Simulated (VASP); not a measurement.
# GaAs (F-43m) in VASP: single point with r2SCAN

Aim: the single point of GaAs with r2SCAN.

All numbers are computed with VASP 6.6.1; they aren't measurements. Logs are shortened: lines on timing, memory, paths and dates and some standing lists are left out, and cuts for length are marked.

### Step 1. The cell of the first run

It takes space group F-43m (No. 216, cubic). Conventional cell: a = 5.666 Å, b = 5.666 Å, c = 5.666 Å, α = 90.00°, β = 90.00°, γ = 90.00°. Ga (site symmetry -43m) has 4 As at 2.45 Å within 3.2 Å. As (site symmetry -43m) has 4 Ga at 2.45 Å within 3.2 Å.

### Step 2. Single point, r2SCAN

POSCAR

```
GaAs
1.0
    0.0000000000      2.8330607949      2.8330607949
    2.8330607949      0.0000000000      2.8330607949
    2.8330607949      2.8330607949      0.0000000000
Ga As
1 1
Direct
    0.0000000000      0.0000000000      0.0000000000
    0.7500000000      0.7500000000      0.7500000000
```

INCAR.step1

```
SYSTEM = GaAs
ALGO = Normal ; EDIFF = 1E-4
ENCUT = 520 ; GGA = PE
ISMEAR = 0 ; LASPH = .TRUE.
LCHARG = .FALSE. ; LREAL = .FALSE.
LWAVE = .TRUE. ; NBANDS = 16
NELM = 60 ; PREC = Accurate
SIGMA = 0.02
```

INCAR.step2

```
SYSTEM = GaAs
ALGO = Normal ; EDIFF = 1E-6
ENCUT = 520 ; ISIF = 2
ISMEAR = 0 ; ISTART = 1
LASPH = .TRUE. ; LCHARG = .TRUE.
LELF = .TRUE. ; LMIXTAU = .TRUE.
LREAL = .FALSE. ; LVHAR = .TRUE.
LWAVE = .FALSE. ; METAGGA = R2SCAN
NBANDS = 16 ; NELM = 60
PREC = Accurate ; SIGMA = 0.02
```

KPOINTS

```
k-points
0
G
  8 8 8
  0 0 0
```

Potentials or basis: VASP PAW PBE potentials, release 64 (Ga_d, As).

Started as:

```
> cat potpaw_PBE.64/Ga_d/POTCAR potpaw_PBE.64/As/POTCAR > POTCAR
> cp INCAR.step1 INCAR
> mpirun -np 1 vasp_std > vasp.out
> cp INCAR.step2 INCAR
> mpirun -np 1 vasp_std > vasp.out
```

OUTCAR:

```text
SYSTEM = GaAs
   EDIFF = 1E-6
   ENCUT = 520
   ISIF = 2
   ISMEAR = 0
   ISTART = 1
   LASPH = .TRUE.
   LREAL = .FALSE.
   METAGGA = R2SCAN
   NELM = 60
   PREC = Accurate

 ion  position               nearest neighbor table
   1  0.000  0.000  0.000-   2 2.45   2 2.45   2 2.45   2 2.45
   2  0.750  0.750  0.750-   1 2.45   1 2.45   1 2.45   1 2.45

  LATTYP: Found a face centered cubic cell.
 ALAT       =     5.6661215898

  Lattice vectors:

 A1 = (   0.0000000000,   2.8330607949,   2.8330607949)
 A2 = (   2.8330607949,   0.0000000000,   2.8330607949)
 A3 = (   2.8330607949,   2.8330607949,   0.0000000000)

Analysis of symmetry for initial positions (statically):
=====================================================================
 Subroutine PRICEL returns:
 Original cell was already a primitive cell.

 Routine SETGRP: Setting up the symmetry group for a
 face centered cubic supercell.

 Subroutine GETGRP returns: Found 24 space group operations
 (whereof 24 operations were pure point group operations)
 out of a pool of 48 trial point group operations.

The static configuration has the point symmetry T_d .

Analysis of symmetry for dynamics (positions and initial velocities):
=====================================================================
 Subroutine PRICEL returns:
 Original cell was already a primitive cell.

 Routine SETGRP: Setting up the symmetry group for a
 face centered cubic supercell.

 Subroutine GETGRP returns: Found 24 space group operations
 (whereof 24 operations were pure point group operations)
 out of a pool of 48 trial point group operations.

The dynamic configuration has the point symmetry T_d .

 Subroutine INISYM returns: Found 24 space group operations
 (whereof 24 operations are pure point group operations),
 and found     1 'primitive' translations

----------------------------------------------------------------------------------------

                                     Primitive cell

  volume of cell :      45.4776

  direct lattice vectors                    reciprocal lattice vectors
     0.000000000  2.833060795  2.833060795    -0.176487565  0.176487565  0.176487565
     2.833060795  0.000000000  2.833060795     0.176487565 -0.176487565  0.176487565
     2.833060795  2.833060795  0.000000000     0.176487565  0.176487565 -0.176487565

  length of vectors
     4.006552999  4.006552999  4.006552999     0.305685429  0.305685429  0.305685429

[... 80 lines left out ...]
   EDIFF  = 0.1E-05   stopping-criterion for ELM
   LREAL  =      F    real-space projection
   EDIFFG = 0.1E-04   stopping-criterion for IOM
   NSW    =      0    number of steps for IOM
   IBRION =     -1    ionic relax: 0-MD 1-quasi-New 2-CG
   NFREE  =      0    steps in history (QN), initial steepest desc. (CG)
   ISIF   =      2    stress and relaxation
   ISYM   =      2    0-nonsym 1-usesym 2-fastsym
   POTIM  = 0.5000    time-step for ionic-motion
   TEBEG  =    0.0;   TEEND  =   0.0 temperature during run
   PSTRESS=    0.0 pullay stress
   NELECT =      18.0000    total number of electrons
   NUPDOWN=      -1.0000    fix difference up-down
   EMIN   =  10.00;   EMAX   =-10.00  energy-range for DOS
   EFERMI =   0.00;   METHOD = LEGACY
   ISMEAR =     0;   SIGMA  =   0.02  broadening in eV -4-tet -1-fermi 0-gaus
   EFERMI_NEDOS =   21; number of points for ismear=-14 and -15
   IALGO  =     38    algorithm
   IMIX   =      4    mixing-type and parameters
     AMIX     =   0.40;   BMIX     =  1.00
     AMIX_MAG =   1.60;   BMIX_MAG =  1.00
  volume/ion in A,a.u.               =      22.74       153.45
  Fermi-wavevector in a.u.,A,eV,Ry     =   1.201987  2.271426 19.657327  1.444773
  Thomas-Fermi vector in A             =   2.337781
   LORBIT       =      0    0 simple, 1 ext, 2 COOP (PROOUT), +10 PAW based schemes
   METAGGA = R2SCAN    functional components
   LHFCALC =     F    Hartree Fock is set to
   AEXX    =    0.0000 exact exchange contribution
   IVDW    =     0    specifies the selected vdW correction
   LEPSILON=     F    determine dielectric tensor
   LRPA    =     F    only Hartree local field effects (RPA)
 non-spin polarized calculation
 Gauss-broadening in eV      SIGMA  =   0.02
  energy-cutoff  :      520.00
  volume of cell :       45.48
 maximum number of plane-waves:      1243
 NGX is ok and might be reduce to    30
   NGX = 15   NGY = 15   NGZ = 15

 number of electron      17.9999990 magnetization

 Free energy of the ion-electron system (eV)
  ---------------------------------------------------
  ext. energy  EPLUGINS =         0.00000000
  ---------------------------------------------------
  free energy    TOTEN  =       -27.05324931 eV

  energy without entropy =      -27.05324931  energy(sigma->0) =      -27.05324931

 E-fermi :   3.7170     XC(G=0): -10.2236

 val. band max:        3.6173361998   @ k =   0.0000   0.0000   0.0000
 cond. band min:       4.5610050411   @ k =   0.0000   0.0000   0.0000
 fundamental gap:      0.9436688412
 Fermi energy:         3.7169665072

 k-point     1 :       0.0000    0.0000    0.0000
  band No.  band energies     occupation
      1     -11.6071      2.00000
      2     -11.6071      2.00000
      3     -11.6071      2.00000
      4     -11.5194      2.00000
      5     -11.5194      2.00000
      6      -9.5443      2.00000
[... 433 lines left out ...]
      3     -11.5728      2.00000
      4     -11.5238      2.00000
      5     -11.5157      2.00000
      6      -7.3587      2.00000
[... 8 lines left out ...]
     15      15.8962      0.00000
     16      16.4656      0.00000

 [... further k-points ...]

------------------------ aborting loop because EDIFF is reached ----------------------------------------

  FORCE on cell =-STRESS in cart. coord.  units (eV):
  Direction    XX          YY          ZZ          XY          YZ          ZX
  --------------------------------------------------------------------------------------
  -------------------------------------------------------------------------------------
  Total        0.0380897      0.0380897      0.0380897      0.0000000      0.0000000      0.0000000
  in kB        1.3419010      1.3419010      1.3419010      0.0000000      0.0000000      0.0000000
  external PRESSURE =       1.3419010 kB  Pullay stress =       0.0000000 kB

 VOLUME and BASIS-vectors are now :
 -----------------------------------------------------------------------------
  energy-cutoff  :      520.00
  volume of cell :       45.48
      direct lattice vectors                 reciprocal lattice vectors
     0.000000000  2.833060795  2.833060795    -0.176487565  0.176487565  0.176487565
     2.833060795  0.000000000  2.833060795     0.176487565 -0.176487565  0.176487565
     2.833060795  2.833060795  0.000000000     0.176487565  0.176487565 -0.176487565

 POSITION                                       TOTAL-FORCE (eV/Angst)
 -----------------------------------------------------------------------------------
      0.00000      0.00000      0.00000        -0.000000     -0.000000     -0.000000
      4.24959      4.24959      4.24959         0.000000      0.000000      0.000000
 -----------------------------------------------------------------------------------
    total drift:                               -0.000001     -0.000001     -0.000001

  FREE ENERGIE OF THE ION-ELECTRON SYSTEM (eV)
  ---------------------------------------------------
  free  energy   TOTEN  =       -27.0532493135 eV

  energy  without entropy=      -27.0532493135  energy(sigma->0) =      -27.05324931
```

OUTCAR.step1:

```text
SYSTEM = GaAs
   EDIFF = 1E-4
   ENCUT = 520
   GGA = PE
   ISMEAR = 0
   LASPH = .TRUE.
   LREAL = .FALSE.
[... 677 lines left out ...]
      0.00000      0.00000      0.00000         0.000000     -0.000000     -0.000000
      4.24959      4.24959      4.24959        -0.000000      0.000000      0.000000
 -----------------------------------------------------------------------------------
    total drift:                               -0.000002     -0.000002     -0.000002

  FREE ENERGIE OF THE ION-ELECTRON SYSTEM (eV)
  ---------------------------------------------------
  free  energy   TOTEN  =        -8.2530433607 eV

  energy  without entropy=       -8.2530433607  energy(sigma->0) =       -8.25304336
```

OSZICAR.step1:

```text
N       E                     dE             d eps       ncg     rms          rms(c)
DAV:   1     0.831029638739E+02    0.83103E+02   -0.89679E+03   928   0.152E+03
DAV:   2    -0.160795687597E+01   -0.84711E+02   -0.81014E+02  1056   0.309E+02
DAV:   3    -0.831196731789E+01   -0.67040E+01   -0.66805E+01  1136   0.673E+01
DAV:   4    -0.841074729636E+01   -0.98780E-01   -0.98767E-01  1136   0.906E+00
DAV:   5    -0.841220370440E+01   -0.14564E-02   -0.14564E-02  1160   0.994E-01    0.288E+00
DAV:   6    -0.827119615316E+01    0.14101E+00   -0.21070E-01  1400   0.787E+00    0.174E+00
DAV:   7    -0.825173982859E+01    0.19456E-01   -0.63184E-02  1168   0.180E+00    0.560E-01
DAV:   8    -0.825257929386E+01   -0.83947E-03   -0.10240E-02  1072   0.114E+00    0.107E-01
DAV:   9    -0.825297767189E+01   -0.39838E-03   -0.94013E-04  1152   0.363E-01    0.505E-02
DAV:  10    -0.825304336066E+01   -0.65689E-04   -0.60458E-05   864   0.869E-02
   1 F= -.82530434E+01 E0= -.82530434E+01  d E =-.696432E-13
```

It took 49 s on 1 thread of Intel Xeon Platinum 8488C (Sapphire Rapids), shared host; peak memory 0.18 GiB.

What came out:

```yaml
Free_energy: -27.0532 eV
Pressure: 0.1 GPa
Band_gap_on_the_k_mesh: 0.94 eV, direct
```

Levels at points of the mesh, in eV from the valence-band top:
| k point | band 5 | band 6 | band 7 | band 8 | band 9 | band 10 | band 11 | band 12 | band 13 | band 14 |
| --- | --- | --- | --- | --- | --- | --- | --- | --- | --- | --- |
| (0.00, 0.00, 0.00) | -15.14 | -13.16 | 0.00 | 0.00 | 0.00 | 0.94 | 4.04 | 4.04 | 4.04 | 8.22 |
| (0.50, 0.00, 0.00) | -15.13 | -11.33 | -6.78 | -1.17 | -1.17 | 1.34 | 4.99 | 4.99 | 8.28 | 11.09 |
| (0.50, 0.50, 0.00) | -15.12 | -10.56 | -6.96 | -2.75 | -2.75 | 1.77 | 1.95 | 10.81 | 10.81 | 11.69 |

Caveat: the PAW data sets were made with another functional, which shifts forces and pressure a little.
